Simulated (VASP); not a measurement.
BAu, 2 atoms in the cell. The typed cell holds 2 atoms: a = 2.937 Å, b = 2.938 Å, c = 2.941 Å, α = 90.00°, β = 90.06°, γ = 90.07°. 

- Program: VASP 6.6.1
- Task: single point
- Functional: r2SCAN
- Potentials or basis: VASP PAW PBE potentials, release 64 (Au, B)
- Cutoff: 550 eV
- k mesh: 6 × 6 × 6, shifted
- Occupations: fermi-dirac, width 0.1 eV
- Spin: no spin polarisation
- Dipole correction: no
- Further INCAR settings: ALGO = Normal; EDIFF = 1e-06; NBANDS = 14

Potentials or basis: VASP PAW PBE potentials, release 64 (Au, B).

Run with:

```console
$ cat potpaw_PBE.64/Au/POTCAR potpaw_PBE.64/B/POTCAR > POTCAR
$ cp INCAR.step1 INCAR
$ mpirun -np 1 vasp_std > vasp.out
$ cp INCAR.step2 INCAR
$ mpirun -np 1 vasp_std > vasp.out
```

Hardware: 1 thread of Intel Xeon 8481C, on a shared host.

**Question.** How long does it take, and how much memory?

**Answer.** Wall time 70 s on 1 thread of Intel Xeon 8481C, with other jobs on the host, peak memory 0.17 GiB. Counts: k points 108.
